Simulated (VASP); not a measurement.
# K3Ba (Pm-3m) in VASP: single point with LDA

Aim: the single point of K3Ba with LDA.

Program: VASP 6.6.1. These are calculated values, not measurements. Logs are shortened: lines on timing, memory, paths and dates and some standing lists are left out, and cuts for length are marked.

## 1. The cell of the first run

It takes space group Pm-3m (No. 221, cubic). The conventional cell has a = 6.733 Å, b = 6.733 Å, c = 6.733 Å, α = 90.00°, β = 90.00°, γ = 90.00°.

## 2. Single point, LDA

INCAR reads:

```
PREC     = Accurate       # precision mode
ENCUT    = 500            # plane-wave cutoff, eV
EDIFF    = 1E-6           # SCF threshold, eV
ISMEAR   = -1             # smearing method
SIGMA    = 0.1            # smearing width, eV
LREAL    = False          # projectors in reciprocal space
LASPH    = True           # aspherical terms in the spheres
NELM     = 120            # most SCF steps
ALGO     = Normal         # electronic algorithm
ISIF     = 2              # what is computed and relaxed
LWAVE    = False          # write WAVECAR
LCHARG   = False          # write CHGCAR
NBANDS   = 26             # bands
GGA_COMPAT= False
```

KPOINTS reads:

```
Automatic mesh
0
Gamma
  4 4 4
```

POSCAR reads:

```
K3Ba
1.0
    6.7334376063      0.0000000000      0.0000000000
    0.0000000000      6.7334376063      0.0000000000
    0.0000000000      0.0000000000      6.7334376063
K Ba
3 1
Direct
    0.0000000000      0.5000000000      0.5000000000
    0.5000000000      0.0000000000      0.5000000000
    0.5000000000      0.5000000000      0.0000000000
    0.0000000000      0.0000000000      0.0000000000
```

Potentials or basis: VASP PAW LDA potentials, release 64 (K_sv, Ba_sv).

Run with:

```sh
> cat potpaw_LDA.64/K_sv/POTCAR potpaw_LDA.64/Ba_sv/POTCAR > POTCAR
> mpirun -np 1 vasp_std > vasp.out
```

OUTCAR:

```text
PREC = Accurate
   ENCUT = 500
   EDIFF = 1E-6
   ISMEAR = -1
   LREAL = False
   LASPH = True
   NELM = 120
   ISIF = 2

 ion  position               nearest neighbor table
   1  0.000  0.500  0.500-
   2  0.500  0.000  0.500-
   3  0.500  0.500  0.000-
   4  0.000  0.000  0.000-

  LATTYP: Found a simple cubic cell.
 ALAT       =     6.7334376063

  Lattice vectors:

 A1 = (   6.7334376063,   0.0000000000,   0.0000000000)
 A2 = (   0.0000000000,   6.7334376063,   0.0000000000)
 A3 = (   0.0000000000,   0.0000000000,   6.7334376063)

Analysis of symmetry for initial positions (statically):
=====================================================================
 Subroutine PRICEL returns:
 Original cell was already a primitive cell.

 Routine SETGRP: Setting up the symmetry group for a
 simple cubic supercell.

 Subroutine GETGRP returns: Found 48 space group operations
 (whereof 48 operations were pure point group operations)
 out of a pool of 48 trial point group operations.

The static configuration has the point symmetry O_h .

Analysis of symmetry for dynamics (positions and initial velocities):
=====================================================================
 Subroutine PRICEL returns:
 Original cell was already a primitive cell.

 Routine SETGRP: Setting up the symmetry group for a
 simple cubic supercell.

 Subroutine GETGRP returns: Found 48 space group operations
 (whereof 48 operations were pure point group operations)
 out of a pool of 48 trial point group operations.

The dynamic configuration has the point symmetry O_h .

 Subroutine INISYM returns: Found 48 space group operations
 (whereof 48 operations are pure point group operations),
 and found     1 'primitive' translations

----------------------------------------------------------------------------------------

                                     Primitive cell

  volume of cell :     305.2886

  direct lattice vectors                    reciprocal lattice vectors
     6.733437606  0.000000000  0.000000000     0.148512552  0.000000000  0.000000000
     0.000000000  6.733437606  0.000000000     0.000000000  0.148512552  0.000000000
     0.000000000  0.000000000  6.733437606     0.000000000  0.000000000  0.148512552

  length of vectors
     6.733437606  6.733437606  6.733437606     0.148512552  0.148512552  0.148512552

  position of ions in fractional coordinates (direct lattice)
     0.000000000  0.500000000  0.500000000
     0.500000000  0.000000000  0.500000000
     0.500000000  0.500000000  0.000000000
     0.000000000  0.000000000  0.000000000

  ion indices of the primitive-cell ions
   primitive index   ion index
                 1           1
                 2           2
                 3           3
                 4           4

----------------------------------------------------------------------------------------

 KPOINTS: Automatic mesh

Automatic generation of k-mesh.
 Grid dimensions read from file:
 generate k-points for:    4    4    4

 Generating k-lattice:

  Cartesian coordinates                     Fractional coordinates (reciprocal lattice)
     0.037128138  0.000000000  0.000000000     0.250000000  0.000000000  0.000000000
     0.000000000  0.037128138  0.000000000     0.000000000  0.250000000  0.000000000
     0.000000000  0.000000000  0.037128138     0.000000000  0.000000000  0.250000000

  Length of vectors
     0.037128138  0.037128138  0.037128138

  Shift w.r.t. Gamma in fractional coordinates (k-lattice)
     0.000000000  0.000000000  0.000000000

 Subroutine IBZKPT returns following result:
 ===========================================

 Found     10 irreducible k-points:

 Following reciprocal coordinates:
            Coordinates               Weight
  0.000000  0.000000  0.000000      1.000000
  0.250000  0.000000  0.000000      6.000000
  0.500000  0.000000  0.000000      3.000000
  0.250000  0.250000  0.000000     12.000000
  0.500000  0.250000  0.000000     12.000000
  0.500000  0.500000  0.000000      3.000000
  0.250000  0.250000  0.250000      8.000000
  0.500000  0.250000  0.250000     12.000000
  0.500000  0.500000  0.250000      6.000000
  0.500000  0.500000  0.500000      1.000000
   k-points           NKPTS =     10   k-points in BZ     NKDIM =     10   number of bands    NBANDS=     26
   number of dos      NEDOS =    301   number of ions     NIONS =      4
   total plane-waves  NPLWV = 125000
   dimension x,y,z NGX =    50 NGY =   50 NGZ =   50
   dimension x,y,z NGXF=   100 NGYF=  100 NGZF=  100
   ions per type =               3   1
   NGX,Y,Z   is equivalent  to a cutoff of  12.34, 12.34, 12.34 a.u.
   NGXF,Y,Z  is equivalent  to a cutoff of  24.69, 24.69, 24.69 a.u.
 SYSTEM =  unknown system
   PREC   = accura    normal or accurate (medium, high low for compatibility)
   ISTART =      0    job   : 0-new  1-cont  2-samecut
   ICHARG =      2    charge: 1-file 2-atom 10-const
   ISPIN  =      1    spin polarized calculation?
   LNONCOLLINEAR =      F non collinear calculations
   LSORBIT =      F    spin-orbit coupling
   LASPH  =      T    aspherical Exc in radial PAW
   ENCUT  =  500.0 eV  36.75 Ry    6.06 a.u.  12.28 12.28 12.28*2*pi/ulx,y,z
   NELM   =    120;   NELMIN=  2; NELMDL= -5     # of ELM steps
   EDIFF  = 0.1E-05   stopping-criterion for ELM
   LREAL  =      F    real-space projection
   EDIFFG = 0.1E-04   stopping-criterion for IOM
   NSW    =      0    number of steps for IOM
   IBRION =     -1    ionic relax: 0-MD 1-quasi-New 2-CG
   NFREE  =      0    steps in history (QN), initial steepest desc. (CG)
   ISIF   =      2    stress and relaxation
   ISYM   =      2    0-nonsym 1-usesym 2-fastsym
   POTIM  = 0.5000    time-step for ionic-motion
   TEBEG  =    0.0;   TEEND  =   0.0 temperature during run
   PSTRESS=    0.0 pullay stress
   NELECT =      37.0000    total number of electrons
   NUPDOWN=      -1.0000    fix difference up-down
   EMIN   =  10.00;   EMAX   =-10.00  energy-range for DOS
   EFERMI =   0.00;   METHOD = LEGACY
   ISMEAR =    -1;   SIGMA  =   0.10  broadening in eV -4-tet -1-fermi 0-gaus
   EFERMI_NEDOS =   21; number of points for ismear=-14 and -15
   IALGO  =     38    algorithm
   IMIX   =      4    mixing-type and parameters
     AMIX     =   0.40;   BMIX     =  1.00
     AMIX_MAG =   1.60;   BMIX_MAG =  1.00
  volume/ion in A,a.u.               =      76.32       515.05
  Fermi-wavevector in a.u.,A,eV,Ry     =   0.810162  1.530984  8.930355  0.656363
  Thomas-Fermi vector in A             =   1.919287
   LORBIT       =      0    0 simple, 1 ext, 2 COOP (PROOUT), +10 PAW based schemes
   GGA     = CA    functional components
   LHFCALC =     F    Hartree Fock is set to
   AEXX    =    0.0000 exact exchange contribution
   IVDW    =     0    specifies the selected vdW correction
   LEPSILON=     F    determine dielectric tensor
   LRPA    =     F    only Hartree local field effects (RPA)
 non-spin polarized calculation
  energy-cutoff  :      500.00
  volume of cell :      305.29
 maximum number of plane-waves:      7809
 NGX is ok and might be reduce to    50

 number of electron      37.0000007 magnetization

 Free energy of the ion-electron system (eV)
  ---------------------------------------------------
  ext. energy  EPLUGINS =         0.00000000
  ---------------------------------------------------
  free energy    TOTEN  =        -5.15569421 eV

  energy without entropy =       -4.98965003  energy(sigma->0) =       -5.07267212

 E-fermi :  -0.1024     XC(G=0):  -6.1116

 val. band max:       -0.1045862274   @ k =   0.2500   0.2500   0.2500
 cond. band min:      -0.0436472936   @ k =   0.0000   0.0000   0.0000
 fundamental gap:      0.0609389337
 Fermi energy:        -0.1023705936

 k-point     1 :       0.0000    0.0000    0.0000
  band No.  band energies     occupation
      1     -31.6560      2.00000
      2     -31.6526      2.00000
      3     -31.6526      2.00000
      4     -29.9595      2.00000
      5     -15.3984      2.00000
      6     -15.3984      2.00000
[... 18 lines left out ...]
     25       1.2995      0.00000
     26       1.2995      0.00000

 k-point     2 :       0.2500    0.0000    0.0000
  band No.  band energies     occupation
      1     -31.6555      2.00000
      2     -31.6530      2.00000
      3     -31.6526      2.00000
      4     -29.9595      2.00000
      5     -15.3941      2.00000
      6     -15.3941      2.00000
[... 18 lines left out ...]
     25       1.4922      0.00000
     26       1.7485      0.00000

 k-point     3 :       0.5000    0.0000    0.0000
  band No.  band energies     occupation
      1     -31.6548      2.00000
      2     -31.6537      2.00000
      3     -31.6526      2.00000
      4     -29.9595      2.00000
      5     -15.3882      2.00000
      6     -15.3882      2.00000
[... 18 lines left out ...]
     25       1.6412      0.00000
     26       1.6412      0.00000

 k-point     4 :       0.2500    0.2500    0.0000
  band No.  band energies     occupation
      1     -31.6551      2.00000
      2     -31.6531      2.00000
      3     -31.6528      2.00000
      4     -29.9595      2.00000
      5     -15.3951      2.00000
      6     -15.3901      2.00000
[... 18 lines left out ...]
     25       1.7045      0.00000
     26       1.8879      0.00000

 k-point     5 :       0.5000    0.2500    0.0000
  band No.  band energies     occupation
      1     -31.6545      2.00000
      2     -31.6537      2.00000
      3     -31.6529      2.00000
      4     -29.9595      2.00000
      5     -15.3932      2.00000
      6     -15.3843      2.00000
[... 18 lines left out ...]
     25       1.5386      0.00000
     26       1.8822      0.00000

 k-point     6 :       0.5000    0.5000    0.0000
  band No.  band energies     occupation
      1     -31.6537      2.00000
      2     -31.6537      2.00000
      3     -31.6537      2.00000
      4     -29.9595      2.00000
      5     -15.3961      2.00000
      6     -15.3860      2.00000
[... 18 lines left out ...]
     25       1.5735      0.00000
     26       2.0935      0.00000

 k-point     7 :       0.2500    0.2500    0.2500
  band No.  band energies     occupation
      1     -31.6548      2.00000
      2     -31.6531      2.00000
      3     -31.6531      2.00000
      4     -29.9595      2.00000
      5     -15.4006      2.00000
      6     -15.3844      2.00000
[... 18 lines left out ...]
     25       1.5266      0.00000
     26       1.6320      0.00000

 k-point     8 :       0.5000    0.2500    0.2500
  band No.  band energies     occupation
      1     -31.6543      2.00000
      2     -31.6537      2.00000
      3     -31.6531      2.00000
      4     -29.9594      2.00000
      5     -15.4023      2.00000
      6     -15.3849      2.00000
[... 18 lines left out ...]
     25       1.5362      0.00000
     26       1.6652      0.00000

 k-point     9 :       0.5000    0.5000    0.2500
  band No.  band energies     occupation
      1     -31.6537      2.00000
      2     -31.6537      2.00000
      3     -31.6537      2.00000
      4     -29.9594      2.00000
      5     -15.4069      2.00000
      6     -15.3898      2.00000
[... 18 lines left out ...]
     25       1.4819      0.00000
     26       1.7233      0.00000

 k-point    10 :       0.5000    0.5000    0.5000
  band No.  band energies     occupation
      1     -31.6537      2.00000
      2     -31.6537      2.00000
      3     -31.6537      2.00000
      4     -29.9594      2.00000
      5     -15.4136      2.00000
      6     -15.3935      2.00000
[... 18 lines left out ...]
     25       1.4502      0.00000
     26       1.4502      0.00000

------------------------ aborting loop because EDIFF is reached ----------------------------------------

  FORCE on cell =-STRESS in cart. coord.  units (eV):
  Direction    XX          YY          ZZ          XY          YZ          ZX
  --------------------------------------------------------------------------------------
  -------------------------------------------------------------------------------------
  Total       -1.5503277     -1.5503277     -1.5503277     -0.0000000     -0.0000000      0.0000000
  in kB       -8.1362368     -8.1362368     -8.1362368     -0.0000000     -0.0000000      0.0000000
  external PRESSURE =      -8.1362368 kB  Pullay stress =       0.0000000 kB

 VOLUME and BASIS-vectors are now :
 -----------------------------------------------------------------------------
  energy-cutoff  :      500.00
  volume of cell :      305.29
      direct lattice vectors                 reciprocal lattice vectors
     6.733437606  0.000000000  0.000000000     0.148512552  0.000000000  0.000000000
     0.000000000  6.733437606  0.000000000     0.000000000  0.148512552  0.000000000
     0.000000000  0.000000000  6.733437606     0.000000000  0.000000000  0.148512552

 POSITION                                       TOTAL-FORCE (eV/Angst)
 -----------------------------------------------------------------------------------
      0.00000      3.36672      3.36672         0.000000      0.000000      0.000000
      3.36672      0.00000      3.36672         0.000000      0.000000      0.000000
      3.36672      3.36672      0.00000         0.000000      0.000000      0.000000
      0.00000      0.00000      0.00000         0.000000      0.000000      0.000000
 -----------------------------------------------------------------------------------
    total drift:                                0.000000     -0.000000      0.000000

  FREE ENERGIE OF THE ION-ELECTRON SYSTEM (eV)
  ---------------------------------------------------
  free  energy   TOTEN  =        -5.1556942075 eV

  energy  without entropy=       -4.9896500260  energy(sigma->0) =       -5.07267212
```

It took 43 s on 1 thread of Intel Xeon (Emerald Rapids), shared host; peak memory 0.3 GiB.

Results:

* Free energy: -5.1557 eV
* Pressure: -0.8 GPa
* Band gap on the k mesh: zero (an odd number of electrons rules out a gap without spin polarisation)

Caveat: spin-orbit coupling is left out, which moves the levels of the heavy elements.

The gap in the log of VASP goes by the Fermi energy; the results here count the filled bands.